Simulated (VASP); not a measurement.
A run of VASP 6.6.1 is set up as follows.

The input INCAR:

```
SYSTEM = Al
PREC = Accurate
ENCUT = 400
EDIFF = 1E-6
ISMEAR = 1
SIGMA = 0.1
LREAL = .False.
LASPH = .True.
NELM = 120
ALGO = Normal
ISIF = 2
LWAVE = .False.
LCHARG = .False.
LDIPOL = .True.
IDIPOL = 3
DIPOL = 0.5 0.5 0.710
GGA = PE
NBANDS = 30
GGA_COMPAT = .False.
NELMDL = -8
```

The input KPOINTS:

```
regular mesh
0
Gamma
  9 9 1
  0 0 0
```

POSCAR

```
Al
1.0
    2.5288423366      4.3800834114      0.0000000000
   -5.0576846733      0.0000000000      0.0000000000
    0.0000000000      0.0000000000     32.6249777662
Al
12
Direct
    0.0000000000      0.0000000000      0.6062689796
    0.3333333333      0.6666666667      0.6062719791
    0.6666666667      0.3333333333      0.6062044761
    0.3334718721      1.0001444553      0.6759819767
    0.6666725832      0.6665281279      0.6759819767
   -0.0001444553      0.3333274168      0.6759819767
    0.6666595078      0.9999361988      0.7444697608
    0.0000638012      0.6667233090      0.7444697608
    0.3332766910      0.3333404922      0.7444697608
    0.0000000000      0.0000000000      0.8142104690
    0.3333333333      0.6666666667      0.8142123378
    0.6666666667      0.3333333333      0.8141995978
```

Potentials or basis: VASP PAW PBE potentials, release 64 (Al).

Run with:

```sh
$ cat potpaw_PBE.64/Al/POTCAR > POTCAR
$ mpirun -np 1 vasp_std > vasp.out
```

Q: What does it give for the band gap on the k mesh?

A: Zero (bands 18 and 19 overlap by 1.89 eV).

Q: Predict the largest force.

A: 0.012 eV/Å.

Forces on the atoms (eV/Å):
```
Al   0.000  0.000  0.007
Al   0.000  0.000  0.006
Al   0.000  0.000  0.012
Al   0.001 -0.002  0.005
Al  -0.002  0.000  0.005
Al   0.001  0.002  0.005
Al  -0.001  0.000 -0.005
Al   0.000 -0.001 -0.005
Al   0.000  0.000 -0.005
Al   0.000  0.000 -0.009
Al   0.000  0.000 -0.009
Al   0.000  0.000 -0.008
```

Timing: the PBE single point behind this (12 atoms in its input) took 8.7 min of wall time on one MPI rank of Intel Xeon 8481C. The host was shared, so the time is rough.
